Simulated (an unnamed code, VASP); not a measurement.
# One calculation of LiF2, two programs

The input INCAR:

```
PREC = Accurate
ENCUT = 600
EDIFF = 1E-7
ISMEAR = 0
SIGMA = 0.1
LREAL = F
LASPH = T
NELM = 100
ALGO = Normal
ISIF = 3
LWAVE = F
LCHARG = F
GGA = PE
IBRION = 2
NSW = 90
EDIFFG = -0.04
```

The input KPOINTS:

```
Automatic mesh
0
Gamma
  4 4 4
```

Contents of POSCAR:

```
LiF2
1.0
    4.7716246852      0.0000000000      0.0000000000
    0.0000000000      3.8120438179      0.0000000000
    0.0000000000      0.0000000000      4.4250897755
Li F
2 4
Direct
    0.0000000000      0.5000000000      0.2500000000
    0.5000000000      0.5000000000      0.7500000000
    0.3333333333      0.2832720069      0.4575172803
    0.6666666667      0.2832720069      0.4575172803
    0.1666666667      0.7167279931      0.9575172803
    0.8333333333      0.7167279931      0.9575172803
```

Input for the unnamed code:

```yaml
crystal:
  lattice:
    - [4.7716246852, 0.0, 0.0]
    - [0.0, 3.8120438179, 0.0]
    - [0.0, 0.0, 4.4250897755]
  atoms:
    - { symbol: Li, position: [0.0, 0.5, 0.25] }
    - { symbol: Li, position: [0.5, 0.5, 0.75] }
    - { symbol: F, position: [0.3333333333, 0.2832720069, 0.4575172803] }
    - { symbol: F, position: [0.6666666667, 0.2832720069, 0.4575172803] }
    - { symbol: F, position: [0.1666666667, 0.7167279931, 0.9575172803] }
    - { symbol: F, position: [0.8333333333, 0.7167279931, 0.9575172803] }
basis:
  ecutwfc: 420
kpoints:
  mp_grid: { grid: [4, 4, 4] }
hamiltonian:
  xc: pbe
scf:
  occupations: { method: gaussian, width: 0.1 }
  lower_state_search: "off"
output:
  forces: true
  stress: true
  eigenvalues: true
relax:
  adjacent_minimum: "off"
  f_tol: 0.04
  max_steps: 70
  cell: { stress_tol: 0.4 }
```

Alike in both runs: task relaxation of cell and atoms; functional PBE; k mesh 4 × 4 × 4; occupations gaussian, width 0.1 eV; no spin polarisation.

|  | VASP | unnamed code |
| --- | --- | --- |
| version | VASP 6.6.1 | unnamed code |
| potentials or method | VASP PAW PBE potentials, release 64 (Li_sv, F), cutoff 600 eV | scalar-relativistic, plane waves, PAW |
| valence electrons in the cell | 34 | 34 |

VASP gave:

| Item | Value |
| --- | --- |
| gap on the k mesh at the Fermi level, each at its own relaxed structure (eV) | none |
| relaxed volume (Å³/atom) | 10.70 |
| relaxed length of the cell vector where the two differ most in proportion (Å) | 5.034 |

Q: Which values does the unnamed code return?

A: gap on the k mesh at the Fermi level, each at its own relaxed structure (eV): none; relaxed volume (Å³/atom): 10.81; relaxed length of the cell vector where the two differ most in proportion (Å): 5.066.

A gap of «none» marks a metal or a gap that the smearing closes.

The k mesh is coarse, so the values compare programs but aren't converged. Noted on VASP's run: the cutoff is under 1.25 times that of the potentials, so the pressure is a little rough; the volume moved by over 15 %.

How long it took:

|  | unnamed code | VASP |
| --- | --- | --- |
| wall time | 78 s | not given |
| run on | 1 thread | 1 core |
| processor | Arm Neoverse V2 | Intel Xeon 6975P-C (Granite Rapids) |
| launch command | `dft run input.yaml --threads 1 --pin off --max-ram 2560MiB --backend cpu --events-out ev --progress --plain --runs-dir out` | `mpirun -np 1 vasp_std > vasp.out` |

Each run was timed once on a host shared with other jobs, which can slow it. The unnamed code's time covers its whole relaxation, of 17 steps. The unnamed code was a development build.
